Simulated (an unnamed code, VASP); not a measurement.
# SnO2: VASP beside the unnamed code

File INCAR:

```
SYSTEM = SnO2
PREC = Accurate
ENCUT = 520
EDIFF = 1E-6
ISMEAR = 0
SIGMA = 0.02
LREAL = .FALSE.
LASPH = .TRUE.
NELM = 100
ALGO = Normal
ISIF = 2
LWAVE = .FALSE.
LCHARG = .FALSE.
GGA = PE
NBANDS = 20
```

File KPOINTS:

```
Automatic mesh
0
G
  12 12 12
  0 0 0
```

Contents of POSCAR:

```
SnO2
1.0
    1.5933218070      0.9199047742      4.5860060955
   -1.5933218070      0.9199047742      4.5860060955
    0.0000000000     -1.8398095484      4.5860060955
Sn O
1 2
Direct
    0.5000000000      0.5000000000      0.5000000000
    0.2499261843      0.2499261843      0.2499261843
    0.7500738157      0.7500738157      0.7500738157
```

Input for the unnamed code:

```yaml
crystal:
  lattice:
    - [1.593321807, 0.9199047742, 4.5860060955]
    - [-1.593321807, 0.9199047742, 4.5860060955]
    - [0.0, -1.8398095484, 4.5860060955]
  atoms:
    - { symbol: Sn, position: [0.5, 0.5, 0.5] }
    - { symbol: O, position: [0.2499261843, 0.2499261843, 0.2499261843] }
    - { symbol: O, position: [0.7500738157, 0.7500738157, 0.7500738157] }
basis:
  ecutwfc: 420
kpoints:
  mp_grid: { grid: [12, 12, 12] }
hamiltonian:
  xc: pbe
scf:
  occupations: { method: gaussian, width: 0.02 }
output:
  forces: true
  stress: true
  eigenvalues: true
```

Alike in both runs: task single point; functional PBE; k mesh 12 × 12 × 12; occupations gaussian, width 0.02 eV; no spin polarisation.

|  | VASP | unnamed code |
| --- | --- | --- |
| version | VASP 6.6.1 | unnamed code |
| potentials or method | VASP PAW PBE potentials, release 64 (Sn_d, O) | scalar-relativistic, plane waves, PAW |
| plane-wave cutoff (eV) | 520 | 420 |
| valence electrons in the cell | 26 | 26 |

```tsv
	VASP	unnamed code	unnamed code less VASP
gap on the k mesh at the Fermi level (eV)	1.55	1.58	+0.030
least direct gap on the mesh (eV)	1.55	1.58	+0.030
pressure (GPa)	-3.9	-4.5	-0.53
traceless stress, the component that is largest in VASP (GPa)	-7.34	-7.11	+0.234
rms of the force components (eV/Å)	0.778	0.805	+0.0272
```

Atom by atom the forces differ by 0.027 eV/Å (rms over components). The functional is the same, so the differences come from potentials, cutoffs and numerics.
